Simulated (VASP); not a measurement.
InAs, 2 atoms in the cell. It takes space group F-43m (No. 216, cubic). The conventional cell has a = 5.830 Å, b = 5.830 Å, c = 5.830 Å, α = 90.00°, β = 90.00°, γ = 90.00°. Within 3.3 Å of In (site symmetry -43m) lie 4 As at 2.52 Å. As (site symmetry -43m) has 4 In at 2.52 Å within 3.3 Å. 

| Quantity | Value |
| --- | --- |
| Program | VASP 6.6.1 |
| Task | relaxation of cell and atoms |
| Functional | LDA |
| Potentials or basis | VASP PAW LDA potentials, release 64 (In_d, As) |
| Cutoff | 500 eV |
| k mesh | 10 × 10 × 10 |
| Occupations | gaussian, width 0.01 eV |
| Spin | no spin polarisation |
| Target pressure | 3 GPa |
| Dipole correction | no |
| Further INCAR settings | ALGO = Normal; EDIFF = 1e-07; IBRION = 2; EDIFFG = -0.004; NSW = 70; ISIF = 3 |

Potentials or basis: VASP PAW LDA potentials, release 64 (In_d, As).

Command:

```console
$ cat potpaw_LDA.64/In_d/POTCAR potpaw_LDA.64/As/POTCAR > POTCAR
$ mpirun -np 1 vasp_std > vasp.out
```

Hardware: 1 thread of Intel(R) Xeon(R) Processor (Emerald Rapids), on a shared host.

Task: How long does it take, and how much memory?

Result: Wall time 55 s on 1 thread of Intel(R) Xeon(R) Processor (Emerald Rapids) (shared host), peak memory 0.17 GiB. Counts: scf iterations 33, k points 47, ion steps 3.
